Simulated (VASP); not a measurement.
Here is a VASP 6.6.1 calculation.

The input INCAR:

```
  ALGO = Normal
  EDIFF = 1E-6
  ENCUT = 520
  GGA = PS
  ISIF = 2
  ISMEAR = 0
  LASPH = True
  LCHARG = False
  LREAL = False
  LWAVE = False
  NBANDS = 22
  NELM = 100
  PREC = Accurate
  SIGMA = 0.05
```

File KPOINTS:

```
k-points
0
Gamma
  6 6 4
```

POSCAR

```
Th2S
1.0
    3.9319584126      0.0000000000      0.0000000000
   -1.9659792062      3.4051758719      0.0000000000
    0.0000000000      0.0000000000      6.3430649864
Th S
2 1
Direct
    0.3333333333      0.6666666667      0.2520000000
    0.6666666667      0.3333333333      0.7480000000
    0.0000000000      0.0000000000      0.0000000000
```

Potentials or basis: VASP PAW PBE potentials, release 64 (Th, S).

Launch:

```sh
$ cat potpaw_PBE.64/Th/POTCAR potpaw_PBE.64/S/POTCAR > POTCAR
$ mpirun -np 1 vasp_std > vasp.out
```

**Question.** Estimate the largest force.

**Answer.** 0.652 eV/Å.

**Question.** Estimate the pressure.

**Answer.** 1.5 GPa.

Forces on the atoms (eV/Å):
```
Th   0.000  0.000  0.652
Th   0.000  0.000 -0.652
S    0.000  0.000  0.000
```

Caveat: the PAW data sets were made with another functional, which shifts forces and pressure a little.

Cost: the PBEsol single point behind this (3 atoms in its input) needed 50 s on one MPI rank of Intel Xeon Platinum 8488C (Sapphire Rapids). The host was shared with other jobs.
